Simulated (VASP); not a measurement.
Set up this calculation in VASP 6.6.1, as the native input.

| Quantity | Value |
| --- | --- |
| Task | single point |
| Functional | LDA |
| Potentials or basis | VASP PAW LDA potentials, release 64 (Ta_pv, C) |
| Cutoff | 520 eV |
| k mesh | 12 × 12 × 1 |
| Occupations | methfessel-paxton, width 0.1 eV |
| Spin | no spin polarisation |
| Dipole correction | yes |
| Further INCAR settings | ALGO = Normal; EDIFF = 1e-06; NBANDS = 40; NELMDL = -8 |

The structure of TaC lies in POSCAR:

```
TaC
1.0
    3.1210659782      0.0000000000      0.0000000000
    0.0000000000      3.1210659782      0.0000000000
    0.0000000000      0.0000000000     25.6938023194
Ta C
4 4
Direct
    0.0000000000      0.0000000000      0.2335193494
    0.5000000000      0.5000000000      0.3172969480
    0.0000000000      0.0000000000      0.4029876418
    0.5000000000      0.5000000000      0.4906131775
    0.5000000000      0.5000000000      0.2335193494
    0.0000000000      0.0000000000      0.3152865749
    0.5000000000      0.5000000000      0.4039690437
    0.0000000000      0.0000000000      0.4859175063
```

These files were run (other wordings do the same):

INCAR

```
SYSTEM = TaC
ALGO = Normal
DIPOL = 0.5 0.5 0.360
EDIFF = 1E-6
ENCUT = 520
GGA_COMPAT = .False.
IDIPOL = 3
ISIF = 2
ISMEAR = 1
LASPH = .True.
LCHARG = .False.
LDIPOL = .True.
LREAL = .False.
LWAVE = .False.
NBANDS = 40
NELM = 120
NELMDL = -8
PREC = Accurate
SIGMA = 0.1
```

KPOINTS

```
k-points
0
Gamma
  12 12 1
  0 0 0
```

Potentials or basis: VASP PAW LDA potentials, release 64 (Ta_pv, C).

The run is started by

```sh
$ cat potpaw_LDA.64/Ta_pv/POTCAR potpaw_LDA.64/C/POTCAR > POTCAR
$ mpirun -np 1 vasp_std > vasp.out
```

It gave:

The largest force is 3.151 eV/Å and the band gap on the k mesh is zero (bands 30 and 31 overlap by 2.24 eV).

Caveat: spin-orbit coupling is left out, which moves the levels of the heavy elements.

Run time: 16 min on 1 thread of Intel Xeon 8259CL, with other jobs on the host, peak memory 0.37 GiB.
